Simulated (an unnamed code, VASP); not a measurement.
Two plane-wave programs on Al3Cu

Contents of INCAR:

```
ALGO     = Normal         # electronic algorithm
EDIFF    = 1E-6           # SCF threshold, eV
ENCUT    = 520            # plane-wave cutoff, eV
ISIF     = 2              # what is computed and relaxed
ISMEAR   = -1             # smearing method
LASPH    = T              # aspherical terms in the spheres
LCHARG   = F              # write CHGCAR
LREAL    = F              # projectors in reciprocal space
LWAVE    = F              # write WAVECAR
NBANDS   = 18             # bands
NELM     = 60             # most SCF steps
PREC     = Accurate       # precision mode
SIGMA    = 0.1            # smearing width, eV
```

Contents of KPOINTS:

```
k-points
0
Gamma
  6 6 2
```

Contents of POSCAR:

```
Al3Cu
1.0
    2.8297700000     -0.0172600000     -0.0083500000
   -0.0172600000      2.8114300000     -0.0392100000
   -0.0225700000     -0.1060300000      7.4778700000
Al Cu
3 1
Direct
    0.9728900000      0.0030600000      0.4956600000
    0.4538000000      0.4812300000      0.2103600000
    0.4852600000      0.4662400000      0.7828800000
    0.9996200000      0.9721600000      0.9988500000
```

Input for the unnamed code:

```yaml
crystal:
  lattice:
    - [2.82977, -0.01726, -0.00835]
    - [-0.01726, 2.81143, -0.03921]
    - [-0.02257, -0.10603, 7.47787]
  atoms:
    - { symbol: Al, position: [0.97289, 0.00306, 0.49566] }
    - { symbol: Al, position: [0.4538, 0.48123, 0.21036] }
    - { symbol: Al, position: [0.48526, 0.46624, 0.78288] }
    - { symbol: Cu, position: [0.99962, 0.97216, 0.99885] }
basis:
  ecutwfc: 540.0
  xc_grid: 2
kpoints:
  mp_grid:
    grid: [6, 6, 2]
hamiltonian:
  xc: lda
scf:
  convergence:
    dr2_threshold: 1.0e-09
  occupations:
    method: fermi_dirac
    width: 0.1
output:
  forces: true
  stress: true
```

Alike in both runs: task single point; functional LDA; k mesh 6 × 6 × 2; occupations fermi-dirac, width 0.1 eV; no spin polarisation.

```csv
,VASP,unnamed code
version,VASP 6.6.1,unnamed code
potentials or method,"VASP PAW LDA potentials, release 64 (Al, Cu), cutoff 520 eV","plane waves, PAW"
valence electrons in the cell,20,28
```

The unnamed code gave:

* pressure (GPa): -3.4
* traceless stress, the component that is largest in VASP (GPa): 1.10
* rms of the force components (eV/Å): 0.204

Q: Which values does VASP return?

A: Pressure (GPa): -3.1; traceless stress, the component that is largest in VASP (GPa): 1.10; rms of the force components (eV/Å): 0.212.

LDA's correlation is that of Perdew and Zunger in VASP and of Perdew and Wang (1992) in the unnamed code. Atom by atom the forces differ by 0.010 eV/Å (rms over components). VASP's potentials hold 20 valence electrons a cell and the unnamed code's 28, so a difference there can come from the potentials and not from the codes. The unnamed code's warnings: stress scf threshold loose.

The k mesh is coarse, so the values compare programs but aren't converged.
